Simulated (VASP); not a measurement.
Wanted: the native input for a VASP 6.6.1 run.

```
Task                   : single point
Functional             : LDA
Potentials or basis    : VASP PAW LDA potentials, release 64 (Si)
Cutoff                 : 520 eV
k mesh                 : 2 × 2 × 2
Occupations            : gaussian, width 0.02 eV
Spin                   : no spin polarisation
Dipole correction      : no
Further INCAR settings : LREAL = Auto; ALGO = Normal; EDIFF = 1e-07; NBANDS = 48
```

The structure of Si (a cell with a defect) lies in POSCAR:

```
Si
1.0
    0.0000000000      5.4300000000      5.4300000000
    5.4300000000      0.0000000000      5.4300000000
    5.4300000000      5.4300000000      0.0000000000
Si
17
Direct
   -0.0009600368     -0.0013896869      0.0011946593
    0.1224992634      0.1224152855      0.1232646409
   -0.0035081952     -0.0035212707      0.5036139042
    0.1225441068      0.1224660221      0.6318518416
   -0.0034109576      0.5024076427     -0.0029089319
    0.1229000921      0.6292809392      0.1240041436
   -0.0034288214      0.5024113260      0.5041094843
    0.1261169429      0.6242316759      0.6249180479
    0.5025211786     -0.0034523020     -0.0029237569
    0.6297143646      0.1227068140      0.1238797422
    0.5025194291     -0.0034634438      0.5040476059
    0.6242523020      0.1261406998      0.6248939227
    0.5028023020      0.5026280847     -0.0026383978
    0.6243709024      0.6243125230      0.1262289134
    0.4999584715      0.4999733886      0.5000940147
    0.6243515654      0.6243005525      0.6252408840
    0.2490204420      0.2485843462      1.2512117864
```

The input as run:

INCAR

```
SYSTEM = Si
  PREC = Accurate
  ENCUT = 520
  EDIFF = 1E-7
  ISMEAR = 0
  SIGMA = 0.02
  LREAL = Auto
  LASPH = .TRUE.
  NELM = 60
  ALGO = Normal
  ISIF = 2
  LWAVE = .FALSE.
  LCHARG = .FALSE.
  NBANDS = 48
```

KPOINTS

```
regular mesh
0
G
  2 2 2
  0 0 0
```

Potentials or basis: VASP PAW LDA potentials, release 64 (Si).

Run with:

```sh
$ cat potpaw_LDA.64/Si/POTCAR > POTCAR
$ mpirun -np 1 vasp_std > vasp.out
```

Results of the run:

```yaml
Pressure: 1.8 GPa
Largest_force: 0.029 eV/Å
Band_gap_on_the_k_mesh: zero (band 34 reaches 6.81 eV, above the bottom of band 35 at 6.57 eV)
```

Caveat: the k points lie up to 0.50 Å⁻¹ apart.

Wall time 5.7 min on 1 thread of AMD EPYC 7571, on a shared host, peak memory 0.34 GiB.
